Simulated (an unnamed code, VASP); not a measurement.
Sc3Al in VASP and in the unnamed code

Contents of INCAR:

```
PREC = Accurate ; ENCUT = 520
EDIFF = 1E-6 ; ISMEAR = -1
SIGMA = 0.1 ; LREAL = F
LASPH = T ; NELM = 60
ALGO = Normal ; ISIF = 2
LWAVE = F ; LCHARG = F
GGA = PS ; NBANDS = 26
```

KPOINTS

```
regular mesh
0
Gamma
  4 4 4
```

Contents of POSCAR:

```
Sc3Al
1.0
    4.4319900000      0.0000000000      0.0000000000
    0.0000000000      4.4319900000      0.0000000000
    0.0000000000      0.0000000000      4.4319900000
Sc Al
3 1
Direct
    0.4941600000      0.9989900000      0.4762500000
    0.9882300000      0.4777000000      0.5086300000
    0.4922773544      0.4830900000      0.9930900000
    0.0011500000      0.0057400000      0.9906200000
```

Input for the unnamed code:

```yaml
crystal:
  lattice:
    - [4.43199, 0.0, 0.0]
    - [0.0, 4.43199, 0.0]
    - [0.0, 0.0, 4.43199]
  atoms:
    - { symbol: Sc, position: [0.49416, 0.99899, 0.47625] }
    - { symbol: Sc, position: [0.98823, 0.4777, 0.50863] }
    - { symbol: Sc, position: [0.49227735443897663, 0.48309, 0.99309] }
    - { symbol: Al, position: [0.00115, 0.00574, 0.99062] }
basis:
  ecutwfc: 540.0
  xc_grid: 2
kpoints:
  mp_grid:
    grid: [4, 4, 4]
hamiltonian:
  xc: pbesol
scf:
  convergence:
    dr2_threshold: 1.0e-09
  occupations:
    method: fermi_dirac
    width: 0.1
output:
  forces: true
  stress: true
```

Alike in both runs: task single point; functional PBEsol; k mesh 4 × 4 × 4; occupations fermi-dirac, width 0.1 eV; no spin polarisation.

```csv
,VASP,unnamed code
version,VASP 6.6.1,unnamed code
potentials or method,"VASP PAW PBE potentials, release 64 (Sc_sv, Al), cutoff 520 eV","plane waves, PAW"
valence electrons in the cell,36,36
```

```csv
,VASP,unnamed code,unnamed code less VASP
pressure (GPa),-2.0,-2.1,-0.07
"traceless stress, the component that is largest in VASP (GPa)",-0.32,-0.31,+0.002
rms of the force components (eV/Å),0.282,0.280,-0.0015
```

VASP's potentials were made for PBE, not for PBEsol. Atom by atom the forces differ by 0.002 eV/Å (rms over components). The unnamed code's warnings: stress scf threshold loose.
